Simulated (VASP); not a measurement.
# H (P4/mmm) in VASP: single point with PBEsol

Aim: the single point of H with PBEsol.

Program: VASP 6.6.1. These are calculated values, not measurements. Logs are shortened: lines on timing, memory, paths and dates and some standing lists are left out, and cuts for length are marked.

**1. The cell of the first run**

The structure is tetragonal, space group P4/mmm (No. 123). Conventional cell: a = 3.372 Å, b = 3.372 Å, c = 3.410 Å, α = 90.00°, β = 90.00°, γ = 90.00°. H (site symmetry 4/mmm) has 6 H at 3.37 to 3.41 Å within 4.4 Å.

**2. Single point, PBEsol**

INCAR

```
ALGO = Normal
EDIFF = 1E-6
ENCUT = 500
GGA = PS
GGA_COMPAT = False
ISIF = 2
ISMEAR = -1
LASPH = True
LCHARG = False
LREAL = False
LWAVE = False
NBANDS = 6
NELM = 120
PREC = Accurate
SIGMA = 0.1
```

KPOINTS

```
k-points
0
Gamma
  9 9 9
```

POSCAR

```
H
1.0
    3.3724360000      0.0000000000      0.0000000000
    0.0000000000      3.3724360000      0.0000000000
    0.0000000000      0.0000000000      3.4101120000
H
1
Direct
    0.0000000000      0.0000000000      0.0000000000
```

Potentials or basis: VASP PAW PBE potentials, release 64 (H).

Started as:

```sh
cat potpaw_PBE.64/H/POTCAR > POTCAR
mpirun -np 1 vasp_std > vasp.out
```

OUTCAR:

```text
EDIFF = 1E-6
   ENCUT = 500
   GGA = PS
   ISIF = 2
   ISMEAR = -1
   LASPH = True
   LREAL = False
   NELM = 120
   PREC = Accurate

 ion  position               nearest neighbor table
   1  0.000  0.000  0.000-

  LATTYP: Found a simple tetragonal cell.
 ALAT       =     3.3724360000
 C/A-ratio  =     1.0111717465

  Lattice vectors:

 A1 = (   3.3724360000,   0.0000000000,   0.0000000000)
 A2 = (   0.0000000000,   3.3724360000,   0.0000000000)
 A3 = (   0.0000000000,   0.0000000000,   3.4101120000)

Analysis of symmetry for initial positions (statically):
=====================================================================
 Subroutine PRICEL returns:
 Original cell was already a primitive cell.

 Routine SETGRP: Setting up the symmetry group for a
 simple tetragonal supercell.

 Subroutine GETGRP returns: Found 16 space group operations
 (whereof 16 operations were pure point group operations)
 out of a pool of 16 trial point group operations.

The static configuration has the point symmetry D_4h.

Analysis of symmetry for dynamics (positions and initial velocities):
=====================================================================
 Subroutine PRICEL returns:
 Original cell was already a primitive cell.

 Routine SETGRP: Setting up the symmetry group for a
 simple tetragonal supercell.

 Subroutine GETGRP returns: Found 16 space group operations
 (whereof 16 operations were pure point group operations)
 out of a pool of 16 trial point group operations.

The dynamic configuration has the point symmetry D_4h.

 Subroutine INISYM returns: Found 16 space group operations
 (whereof 16 operations are pure point group operations),
 and found     1 'primitive' translations

----------------------------------------------------------------------------------------

                                     Primitive cell

  volume of cell :      38.7843

  direct lattice vectors                    reciprocal lattice vectors
     3.372436000  0.000000000  0.000000000     0.296521565  0.000000000  0.000000000
     0.000000000  3.372436000  0.000000000     0.000000000  0.296521565  0.000000000
     0.000000000  0.000000000  3.410112000     0.000000000  0.000000000  0.293245500

  length of vectors
     3.372436000  3.372436000  3.410112000     0.296521565  0.296521565  0.293245500

  position of ions in fractional coordinates (direct lattice)
     0.000000000  0.000000000  0.000000000

[... 68 lines left out ...]
   ICHARG =      2    charge: 1-file 2-atom 10-const
   ISPIN  =      1    spin polarized calculation?
   LNONCOLLINEAR =      F non collinear calculations
   LSORBIT =      F    spin-orbit coupling
   LASPH  =      T    aspherical Exc in radial PAW
   ENCUT  =  500.0 eV  36.75 Ry    6.06 a.u.   6.15  6.15  6.22*2*pi/ulx,y,z
   NELM   =    120;   NELMIN=  2; NELMDL= -5     # of ELM steps
   EDIFF  = 0.1E-05   stopping-criterion for ELM
   LREAL  =      F    real-space projection
   EDIFFG = 0.1E-04   stopping-criterion for IOM
   NSW    =      0    number of steps for IOM
   IBRION =     -1    ionic relax: 0-MD 1-quasi-New 2-CG
   NFREE  =      0    steps in history (QN), initial steepest desc. (CG)
   ISIF   =      2    stress and relaxation
   ISYM   =      2    0-nonsym 1-usesym 2-fastsym
   POTIM  = 0.5000    time-step for ionic-motion
   TEBEG  =    0.0;   TEEND  =   0.0 temperature during run
   PSTRESS=    0.0 pullay stress
   NELECT =       1.0000    total number of electrons
   NUPDOWN=      -1.0000    fix difference up-down
   EMIN   =  10.00;   EMAX   =-10.00  energy-range for DOS
   EFERMI =   0.00;   METHOD = LEGACY
   ISMEAR =    -1;   SIGMA  =   0.10  broadening in eV -4-tet -1-fermi 0-gaus
   EFERMI_NEDOS =   21; number of points for ismear=-14 and -15
   IALGO  =     38    algorithm
   IMIX   =      4    mixing-type and parameters
     AMIX     =   0.40;   BMIX     =  1.00
     AMIX_MAG =   1.60;   BMIX_MAG =  1.00
  volume/ion in A,a.u.               =      38.78       261.73
  Fermi-wavevector in a.u.,A,eV,Ry     =   0.483641  0.913948  3.182515  0.233908
  Thomas-Fermi vector in A             =   1.482912
   LORBIT       =      0    0 simple, 1 ext, 2 COOP (PROOUT), +10 PAW based schemes
   GGA     = PS    functional components
   LHFCALC =     F    Hartree Fock is set to
   AEXX    =    0.0000 exact exchange contribution
   IVDW    =     0    specifies the selected vdW correction
   LEPSILON=     F    determine dielectric tensor
   LRPA    =     F    only Hartree local field effects (RPA)
 non-spin polarized calculation
  energy-cutoff  :      500.00
  volume of cell :       38.78
 maximum number of plane-waves:       997
 NGX is ok and might be reduce to    28

 number of electron       1.0000000 magnetization

 Free energy of the ion-electron system (eV)
  ---------------------------------------------------
  ext. energy  EPLUGINS =         0.00000000
  ---------------------------------------------------
  free energy    TOTEN  =        -0.29222804 eV

  energy without entropy =       -0.24421939  energy(sigma->0) =       -0.26822371

 E-fermi :  -5.8095     XC(G=0):  -3.9167

 val. band max:       -5.8185098067   @ k =   0.3333   0.0000   0.3333
 cond. band min:      -5.8089218949   @ k =   0.2222   0.1111   0.4444
 fundamental gap:      0.0095879118
 Fermi energy:        -5.8095130772

 k-point     1 :       0.0000    0.0000    0.0000
  band No.  band energies     occupation
      1      -7.0727      1.99999
      2       3.0016      0.00000
      3       8.7397      0.00000
      4       9.0091      0.00000
      5       9.0091      0.00000
      6       9.9617      0.00000
[... 199 lines left out ...]
 k-point    24 :       0.4444    0.1111    0.1111
  band No.  band energies     occupation
      1      -5.9725      1.67220
      2       0.7718      0.00000
      3       5.6446      0.00000
      4       9.0199      0.00000
      5      10.7702      0.00000
      6      11.5317      0.00000

 [... further k-points ...]
[... 5 lines left out ...]
  --------------------------------------------------------------------------------------
  -------------------------------------------------------------------------------------
  Total       -0.5379469     -0.5379469     -0.4832690      0.0000000      0.0000000      0.0000000
  in kB      -22.2225500    -22.2225500    -19.9638107      0.0000000      0.0000000      0.0000000
  external PRESSURE =     -21.4696369 kB  Pullay stress =       0.0000000 kB

 VOLUME and BASIS-vectors are now :
 -----------------------------------------------------------------------------
  energy-cutoff  :      500.00
  volume of cell :       38.78
      direct lattice vectors                 reciprocal lattice vectors
     3.372436000  0.000000000  0.000000000     0.296521565  0.000000000  0.000000000
     0.000000000  3.372436000  0.000000000     0.000000000  0.296521565  0.000000000
     0.000000000  0.000000000  3.410112000     0.000000000  0.000000000  0.293245500

 POSITION                                       TOTAL-FORCE (eV/Angst)
 -----------------------------------------------------------------------------------
      0.00000      0.00000      0.00000         0.000000      0.000000      0.000000
 -----------------------------------------------------------------------------------
    total drift:                               -0.000000      0.000000     -0.000000

  FREE ENERGIE OF THE ION-ELECTRON SYSTEM (eV)
  ---------------------------------------------------
  free  energy   TOTEN  =        -0.2922280439 eV

  energy  without entropy=       -0.2442193860  energy(sigma->0) =       -0.26822371
```

OSZICAR:

```text
N       E                     dE             d eps       ncg     rms          rms(c)
DAV:   1    -0.207161648792E+00   -0.20716E+00   -0.81035E+01   900   0.445E+01
DAV:   2    -0.295489068064E+00   -0.88327E-01   -0.85992E-01  1188   0.425E+00
DAV:   3    -0.295663040466E+00   -0.17397E-03   -0.17396E-03  1074   0.199E-01
DAV:   4    -0.295663201197E+00   -0.16073E-06   -0.16119E-06  1266   0.575E-03
DAV:   5    -0.295663200842E+00    0.35553E-09   -0.12294E-09  1080   0.111E-04    0.450E-01
DAV:   6    -0.292984667079E+00    0.26785E-02   -0.10864E-03   960   0.973E-02    0.263E-01
DAV:   7    -0.291897270329E+00    0.10874E-02   -0.22282E-03   966   0.151E-01    0.267E-02
DAV:   8    -0.292210413666E+00   -0.31314E-03   -0.42902E-04   978   0.628E-02    0.348E-03
DAV:   9    -0.292221899922E+00   -0.11486E-04   -0.86355E-06  1098   0.965E-03    0.170E-03
DAV:  10    -0.292228012184E+00   -0.61123E-05   -0.12565E-05   954   0.118E-02    0.215E-04
DAV:  11    -0.292228043950E+00   -0.31765E-07   -0.48436E-08  1128   0.107E-03
   1 F= -.29222804E+00 E0= -.26822371E+00  d E =-.480087E-01
```

Wall time 8.1 s (1 thread of Intel Xeon (Emerald Rapids), shared host); peak memory 0.15 GiB.

What came out:

```yaml
Free_energy: -0.2922 eV
Pressure: -2.1 GPa
Band_gap_on_the_k_mesh: zero (an odd number of electrons rules out a gap without spin polarisation)
```

Caveat: the nearest neighbours stand farther apart than a usual bond; the PAW data sets were made with another functional, which shifts forces and pressure a little; an odd number of electrons without spin polarisation forces a metal; a magnetic or distorted state may lie lower.
